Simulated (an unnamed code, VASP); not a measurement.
One calculation of K3TeH, two programs

```
CELL_PARAMETERS angstrom
5.16554 0.00000 0.00000
0.00000 5.16554 0.00000
0.00000 0.00000 5.16554
ATOMIC_POSITIONS crystal
K 0.00000 0.50000 0.50000
K 0.50000 0.00000 0.50000
K 0.50000 0.50000 0.00000
Te 0.00000 0.00000 0.00000
H 0.50000 0.50000 0.50000
```

Change from the starting cell: species swapped into the TmBPd3 type (Pm-3m, No. 221).

Alike in both runs: task single point; functional PBE; k mesh 4 × 4 × 4; occupations gaussian, width 0.1 eV; no spin polarisation.

```csv
,VASP,unnamed code
version,VASP 6.6.1,unnamed code
potentials or method,"VASP PAW PBE potentials, release 64 (K_sv, Te, H)","scalar-relativistic, plane waves, PAW"
plane-wave cutoff (eV),520,420
valence electrons in the cell,34,44
```

|  | VASP | unnamed code | unnamed code less VASP |
| --- | --- | --- | --- |
| gap on the k mesh at the Fermi level (eV) | 3.10 | 3.11 | +0.005 |
| least direct gap on the mesh (eV) | 3.37 | 3.38 | +0.006 |
| pressure (GPa) | 2.6 | 2.6 | -0.05 |

With one functional, cell and mesh, what is left measures potentials, basis and numerics. VASP's potentials hold 34 valence electrons a cell and the unnamed code's 44, so a difference there can come from the potentials and not from the codes.

Neither program's run includes spin-orbit coupling.

Run times:

- unnamed code: 2.5 s of wall time on 1 thread of an Arm Neoverse V1, started by `dft run input.yaml --threads 1 --pin off --max-ram 2560MiB --backend cpu --events-out ev --progress --plain --runs-dir out`.

Each run was timed once on a host shared with other jobs, which can slow it. A run may also have computed things that aren't shown. The unnamed code was a development build.
